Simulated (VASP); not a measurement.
Wanted: the native input for a VASP 6.6.1 run.

```
Task                   : single point
Functional             : PBE
Potentials or basis    : VASP PAW PBE potentials, release 64 (In_d, Ga_d, P)
Cutoff                 : 500 eV
k mesh                 : 12 × 12 × 4
Occupations            : gaussian, width 0.1 eV
Spin                   : no spin polarisation
Dipole correction      : no
Further INCAR settings : ALGO = Normal; EDIFF = 1e-06; NBANDS = 36
```

The structure of In2GaP3 lies in POSCAR:

```
In2GaP3
1.0
    3.8340365733      0.0000000000      0.0000000000
   -1.9170182867      3.3203730715      0.0000000000
    0.0000000000      0.0000000000      9.3580850333
In Ga P
2 1 3
Direct
    0.3333333333      0.6666666667      0.6736683396
    0.6666666667      0.3333333333      0.3263316604
    0.0000000000      0.0000000000      0.0000000000
    0.0000000000      0.0000000000      0.5000000000
    0.3333333333      0.6666666667      0.1481884864
    0.6666666667      0.3333333333      0.8518115136
```

The input as run:

INCAR

```
SYSTEM = In2GaP3
PREC     = Accurate       ! precision mode
ENCUT    = 500            ! plane-wave cutoff, eV
EDIFF    = 1E-6           ! SCF threshold, eV
ISMEAR   = 0              ! smearing method
SIGMA    = 0.1            ! smearing width, eV
LREAL    = .False.        ! projectors in reciprocal space
LASPH    = .True.         ! aspherical terms in the spheres
NELM     = 120            ! most SCF steps
ALGO     = Normal         ! electronic algorithm
ISIF     = 2              ! what is computed and relaxed
LWAVE    = .False.        ! write WAVECAR
LCHARG   = .True.         ! write CHGCAR
GGA      = PE             ! functional
LELF     = .True.         ! ELF
LVHAR    = .True.       
NBANDS   = 36             ! bands
GGA_COMPAT= .False.
```

KPOINTS

```
regular mesh
0
Gamma
  12 12 4
  0 0 0
```

Potentials or basis: VASP PAW PBE potentials, release 64 (In_d, Ga_d, P).

Command:

```sh
$ cat potpaw_PBE.64/In_d/POTCAR potpaw_PBE.64/Ga_d/POTCAR potpaw_PBE.64/P/POTCAR > POTCAR
$ mpirun -np 1 vasp_std > vasp.out
```

It gave:

```yaml
Pressure: 0.0 GPa
Largest_force: 0.006 eV/Å
Band_gap_on_the_k_mesh: zero (bands 27 and 28 overlap by 1.24 eV)
```

Caveat: spin-orbit coupling is left out, which moves the levels of the heavy elements.

Wall time 3.7 min on 1 thread of Intel Xeon 8481C, with other jobs on the host, peak memory 0.39 GiB.
